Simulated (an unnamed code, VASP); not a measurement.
**TiIn2Te3 in VASP and in the unnamed code**

```
Ti In Te
1.0
     6.34441    0.00000    0.00000
    -3.17220    5.49442    0.00000
     0.00000    0.00000    5.97723
Ti In Te
1 2 3
Cartesian
  0.0000 0.0000 2.9886
  3.1722 1.8315 0.0000
  0.0000 3.6629 0.0000
  1.5861 2.7472 2.9886
  3.1722 0.0000 2.9886
  -1.5861 2.7472 2.9886
```

Change from the starting cell: species swapped into the ErCo3Ge2 type (P6mm, No. 183).

Alike in both runs: task single point; functional PBE; k mesh 3 × 3 × 4; occupations gaussian, width 0.1 eV; collinear spin.

|  | VASP | unnamed code |
| --- | --- | --- |
| version | VASP 6.6.1 | unnamed code |
| potentials or method | VASP PAW PBE potentials, release 64 (Ti_sv, In_d, Te) | scalar-relativistic, plane waves, PAW |
| plane-wave cutoff (eV) | 520 | 420 |
| valence electrons in the cell | 56 | 86 |

The unnamed code gave:

```
gap on the k mesh at the Fermi level (eV)                     : none
pressure (GPa)                                                : 0.9
traceless stress, the component that is largest in VASP (GPa) : -0.57
net moment per atom (μB)                                      : 0.36
size of the moment on the site where the two differ most (μB) : 1.80
```

What did VASP give for the same quantities?

gap on the k mesh at the Fermi level (eV): none; pressure (GPa): 0.0; traceless stress, the component that is largest in VASP (GPa): 0.03; net moment per atom (μB): 0.00; size of the moment on the site where the two differ most (μB): 0.00.

The net moments are unlike, so the other rows may belong to different states. Site moments also hang on the region over which each program counts them. A gap of «none» marks a metal or a gap that the smearing closes. VASP's potentials hold 56 valence electrons a cell and the unnamed code's 86, so a difference there can come from the potentials and not from the codes.

The k mesh is coarse, so the values compare programs but aren't converged. Neither program's run includes spin-orbit coupling.

How long it took:

- unnamed code: 47 s of wall time on 1 thread of an Intel Xeon at 2.5 GHz (Skylake/Cascade Lake), started by `dft run input.yaml --threads 1 --pin off --max-ram 2560MiB --backend cpu --events-out ev --progress --plain --runs-dir out`.

Each time is that of a single run on a shared host, so it is rough. A run may also have computed things that aren't shown. The unnamed code was a development build.
